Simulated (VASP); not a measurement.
# BN (P6_3/mmc) in VASP: settings compared

Aim: see how the results for BN move with the level of theory and the settings. Levels: PBE+D4, LDA, PBEsol, PBE. Tasks: electric field gradients.

All numbers are computed with VASP 6.6.1; they aren't measurements. Logs are shortened: lines on timing, memory, paths and dates and some standing lists are left out, and cuts for length are marked.

### Step 1. The cell of the first run

It takes space group P6_3/mmc (No. 194, hexagonal). The conventional cell has a = 2.540 Å, b = 2.540 Å, c = 6.598 Å, α = 90.00°, β = 90.00°, γ = 120.00°. B (site symmetry -6m2) has 3 N at 1.47 Å within 2.0 Å. Within 2.0 Å of N (site symmetry -6m2) lie 3 B at 1.47 Å.

### Step 2. Electric field gradients, PBE+D4

INCAR reads:

```
PREC = Accurate
ENCUT = 520
EDIFF = 1E-8
ISMEAR = -1
SIGMA = 0.02
LREAL = F
LASPH = T
NELM = 120
ALGO = Normal
ISIF = 2
LWAVE = F
LCHARG = F
GGA = PE
IVDW = 13
LEFG = T
NBANDS = 16
GGA_COMPAT = F
```

KPOINTS reads:

```
regular mesh
0
Gamma
  13 13 5
```

POSCAR reads:

```
BN
1.0
    2.5400000000      0.0000000000      0.0000000000
   -1.2700000000      2.1997045256      0.0000000000
    0.0000000000      0.0000000000      6.5980000000
B N
2 2
Direct
    0.3333333333      0.6666666667      0.2500000000
    0.6666666667      0.3333333333      0.7500000000
    0.3333333333      0.6666666667      0.7500000000
    0.6666666667      0.3333333333      0.2500000000
```

Potentials or basis: VASP PAW PBE potentials, release 64 (B, N).

The run is started by

```bash
$ cat potpaw_PBE.64/B/POTCAR potpaw_PBE.64/N/POTCAR > POTCAR
$ mpirun -np 1 vasp_std > vasp.out
```

OUTCAR:

```text
PREC = Accurate
   ENCUT = 520
   EDIFF = 1E-8
   ISMEAR = -1
   LREAL = F
   LASPH = T
   NELM = 120
   ISIF = 2
   GGA = PE
   IVDW = 13

 ion  position               nearest neighbor table
   1  0.333  0.667  0.250-   4 1.47   4 1.47   4 1.47
   2  0.667  0.333  0.750-   3 1.47   3 1.47   3 1.47
   3  0.333  0.667  0.750-   2 1.47   2 1.47   2 1.47
   4  0.667  0.333  0.250-   1 1.47   1 1.47   1 1.47

  LATTYP: Found a hexagonal cell.
 ALAT       =     2.5400000000
 C/A-ratio  =     2.5976377953

  Lattice vectors:

 A1 = (   2.5400000000,   0.0000000000,   0.0000000000)
 A2 = (  -1.2700000000,   2.1997045256,   0.0000000000)
 A3 = (   0.0000000000,   0.0000000000,   6.5980000000)

Analysis of symmetry for initial positions (statically):
=====================================================================
 Subroutine PRICEL returns:
 Original cell was already a primitive cell.

 Routine SETGRP: Setting up the symmetry group for a
 hexagonal supercell.

 Subroutine GETGRP returns: Found 24 space group operations
 (whereof 12 operations were pure point group operations)
 out of a pool of 24 trial point group operations.

The static configuration has the point symmetry D_3d.
 The point group associated with its full space group is D_6h.

Analysis of symmetry for dynamics (positions and initial velocities):
=====================================================================
 Subroutine PRICEL returns:
 Original cell was already a primitive cell.

 Routine SETGRP: Setting up the symmetry group for a
 hexagonal supercell.

 Subroutine GETGRP returns: Found 24 space group operations
 (whereof 12 operations were pure point group operations)
 out of a pool of 24 trial point group operations.

The dynamic configuration has the point symmetry D_3d.
 The point group associated with its full space group is D_6h.

 Subroutine INISYM returns: Found 24 space group operations
 (whereof 12 operations are pure point group operations),
 and found     1 'primitive' translations

----------------------------------------------------------------------------------------

                                     Primitive cell

  volume of cell :      36.8647

  direct lattice vectors                    reciprocal lattice vectors
     2.540000000  0.000000000  0.000000000     0.393700787  0.227303256  0.000000000
    -1.270000000  2.199704526  0.000000000     0.000000000  0.454606511  0.000000000
     0.000000000  0.000000000  6.598000000     0.000000000  0.000000000  0.151561079

  length of vectors
     2.540000000  2.540000000  6.598000000     0.454606511  0.454606511  0.151561079

  position of ions in fractional coordinates (direct lattice)
     0.333333333  0.666666667  0.250000000
     0.666666667  0.333333333  0.750000000
     0.333333333  0.666666667  0.750000000
     0.666666667  0.333333333  0.250000000

  ion indices of the primitive-cell ions
   primitive index   ion index
                 1           1
                 2           2
                 3           3
                 4           4

----------------------------------------------------------------------------------------

 KPOINTS: regular mesh

Automatic generation of k-mesh.
 Grid dimensions read from file:
 generate k-points for:   13   13    5

 Generating k-lattice:

  Cartesian coordinates                     Fractional coordinates (reciprocal lattice)
     0.030284676  0.017484866  0.000000000     0.076923077  0.000000000  0.000000000
     0.000000000  0.034969732  0.000000000     0.000000000  0.076923077  0.000000000
     0.000000000  0.000000000  0.030312216     0.000000000  0.000000000  0.200000000
[... 43 lines left out ...]
   dimension x,y,z NGXF=    40 NGYF=   40 NGZF=  100
   ions per type =               2   2
   NGX,Y,Z   is equivalent  to a cutoff of  13.09, 13.09, 12.60 a.u.
   NGXF,Y,Z  is equivalent  to a cutoff of  26.18, 26.18, 25.20 a.u.
 SYSTEM =  unknown system
   PREC   = accura    normal or accurate (medium, high low for compatibility)
   ISTART =      0    job   : 0-new  1-cont  2-samecut
   ICHARG =      2    charge: 1-file 2-atom 10-const
   ISPIN  =      1    spin polarized calculation?
   LNONCOLLINEAR =      F non collinear calculations
   LSORBIT =      F    spin-orbit coupling
   LASPH  =      T    aspherical Exc in radial PAW
   ENCUT  =  520.0 eV  38.22 Ry    6.18 a.u.   4.72  4.72 12.27*2*pi/ulx,y,z
   NELM   =    120;   NELMIN=  2; NELMDL= -5     # of ELM steps
   EDIFF  = 0.1E-07   stopping-criterion for ELM
   LREAL  =      F    real-space projection
   EDIFFG = 0.1E-06   stopping-criterion for IOM
   NSW    =      0    number of steps for IOM
   IBRION =     -1    ionic relax: 0-MD 1-quasi-New 2-CG
   NFREE  =      0    steps in history (QN), initial steepest desc. (CG)
   ISIF   =      2    stress and relaxation
   ISYM   =      2    0-nonsym 1-usesym 2-fastsym
   POTIM  = 0.5000    time-step for ionic-motion
   TEBEG  =    0.0;   TEEND  =   0.0 temperature during run
   PSTRESS=    0.0 pullay stress
   NELECT =      16.0000    total number of electrons
   NUPDOWN=      -1.0000    fix difference up-down
   EMIN   =  10.00;   EMAX   =-10.00  energy-range for DOS
   EFERMI =   0.00;   METHOD = LEGACY
   ISMEAR =    -1;   SIGMA  =   0.02  broadening in eV -4-tet -1-fermi 0-gaus
   EFERMI_NEDOS =   21; number of points for ismear=-14 and -15
   IALGO  =     38    algorithm
   IMIX   =      4    mixing-type and parameters
     AMIX     =   0.40;   BMIX     =  1.00
     AMIX_MAG =   1.60;   BMIX_MAG =  1.00
  volume/ion in A,a.u.               =       9.22        62.19
  Fermi-wavevector in a.u.,A,eV,Ry     =   1.239495  2.342305 20.903274  1.536347
  Thomas-Fermi vector in A             =   2.373976
   LORBIT       =      0    0 simple, 1 ext, 2 COOP (PROOUT), +10 PAW based schemes
   GGA     = PE    functional components
   LHFCALC =     F    Hartree Fock is set to
   AEXX    =    0.0000 exact exchange contribution
   IVDW    =    13    specifies the selected vdW correction
   LEPSILON=     F    determine dielectric tensor
   LRPA    =     F    only Hartree local field effects (RPA)
 non-spin polarized calculation
  energy-cutoff  :      520.00
  volume of cell :       36.86
 maximum number of plane-waves:      1007
 NGX is ok and might be reduce to    20

 number of electron      16.0000000 magnetization

 Free energy of the ion-electron system (eV)
  ---------------------------------------------------
  ext. energy  EPLUGINS =         0.00000000
  ---------------------------------------------------
  free energy    TOTEN  =       -35.12467223 eV

  energy without entropy =      -35.12467223  energy(sigma->0) =      -35.12467223

 E-fermi :   2.5977     XC(G=0): -10.0241

 val. band max:        2.1904516648   @ k =   0.3077   0.3077   0.0000
 cond. band min:       6.3956856243   @ k =   0.4615   0.0769   0.0000
 fundamental gap:      4.2052339595
 Fermi energy:         2.5977473621

 k-point     1 :       0.0000    0.0000    0.0000
  band No.  band energies     occupation
      1     -15.4116      2.00000
      2     -15.0982      2.00000
      3      -3.8919      2.00000
      4      -1.6708      2.00000
      5       0.7644      2.00000
      6       0.7644      2.00000
[... 433 lines left out ...]
      3      -3.1139      2.00000
      4      -1.4062      2.00000
      5      -0.9148      2.00000
      6      -0.8647      2.00000
[... 8 lines left out ...]
     15      15.1713      0.00000
     16      15.2735      0.00000

 [... further k-points ...]

------------------------ aborting loop because EDIFF is reached ----------------------------------------

  DFT-D4 for vdW energy calculation

  Edisp (eV):   -0.63236

  FORCE on cell =-STRESS in cart. coord.  units (eV):
  Direction    XX          YY          ZZ          XY          YZ          ZX
  --------------------------------------------------------------------------------------
  -------------------------------------------------------------------------------------
  Total      -3.03800    -3.03800    -0.07250     0.00000     0.00000     0.00000
  in kB    -132.03475  -132.03475    -3.15075     0.00000     0.00000     0.00000
  external pressure =      -89.07 kB  Pullay stress =        0.00 kB

 VOLUME and BASIS-vectors are now :
 -----------------------------------------------------------------------------
  energy-cutoff  :      520.00
  volume of cell :       36.86
      direct lattice vectors                 reciprocal lattice vectors
     2.540000000  0.000000000  0.000000000     0.393700787  0.227303256  0.000000000
    -1.270000000  2.199704526  0.000000000     0.000000000  0.454606511  0.000000000
     0.000000000  0.000000000  6.598000000     0.000000000  0.000000000  0.151561079

 POSITION                                       TOTAL-FORCE (eV/Angst)
 -----------------------------------------------------------------------------------
     -0.00000      1.46647      1.64950         0.000000     -0.000000      0.000000
      1.27000      0.73323      4.94850        -0.000000      0.000000      0.000000
     -0.00000      1.46647      4.94850         0.000000      0.000000      0.000000
      1.27000      0.73323      1.64950        -0.000000     -0.000000      0.000000
 -----------------------------------------------------------------------------------
    total drift:                               -0.000000      0.000000      0.000000

  FREE ENERGIE OF THE ION-ELECTRON SYSTEM (eV)
  ---------------------------------------------------
  free  energy   TOTEN  =       -35.7570309909 eV

  energy  without entropy=      -35.7570309909  energy(sigma->0) =      -35.75703099

 Electric field gradients (V/A^2)
---------------------------------------------------------------------
 ion       V_xx      V_yy      V_zz      V_xy      V_xz      V_yz
---------------------------------------------------------------------
   1     -17.065   -17.065    34.130     0.000    -0.000     0.000
   2     -17.065   -17.065    34.130     0.000     0.000    -0.000
   3       1.543     1.542    -3.085    -0.001    -0.000     0.000
   4       1.543     1.542    -3.085    -0.001     0.000    -0.000
---------------------------------------------------------------------

 Electric field gradients after diagonalization (V/A^2)
 (convention: |V_zz| > |V_xx| > |V_yy|)
----------------------------------------------------------------------
 ion       V_xx      V_yy      V_zz     asymmetry (V_yy - V_xx)/ V_zz
----------------------------------------------------------------------
   1     -17.065   -17.065    34.130       0.000
   2     -17.065   -17.065    34.130       0.000
   3       1.544     1.541    -3.085       0.001
   4       1.544     1.541    -3.085       0.001
----------------------------------------------------------------------

           NMR quadrupolar parameters

 Cq : quadrupolar parameter    Cq=e*Q*V_zz/h
 eta: asymmetry parameters     (V_yy - V_xx)/ V_zz
 Q  : nuclear electric quadrupole moment in mb (millibarn)
----------------------------------------------------------------------
 ion       Cq(MHz)       eta       Q (mb)
----------------------------------------------------------------------
   1       0.083       0.000       1.000
   2       0.083       0.000       1.000
   3      -0.007       0.001       1.000
   4      -0.007       0.001       1.000
----------------------------------------------------------------------
```

Wall time 21 s (1 thread of Intel Xeon 8481C, shared host); peak memory 0.16 GiB.

What came out:

- Free energy: -35.7570 eV
- Pressure: -8.9 GPa
- Band gap on the k mesh: 4.21 eV (least direct gap 4.55 eV)
- Largest electric field gradient by atom: B +34.1; N -3.1 V/Å²
- Dispersion energy per atom: -0.158 eV

Electric field gradients, principal values (V/Å²):
| atom | least | middle | greatest (by size) |
| --- | --- | --- | --- |
| 1 B | -17.065 | -17.065 | 34.130 |
| 2 B | -17.065 | -17.065 | 34.130 |
| 3 N | 1.541 | 1.544 | -3.085 |
| 4 N | 1.541 | 1.544 | -3.085 |

Caveat: the stress differs along the axes, from -13 to -0 GPa; without QUAD_EFG the Cq values of the log hold for a quadrupole moment of 1 mb, not for the nuclei.

(Continued in part 2 of 3.)
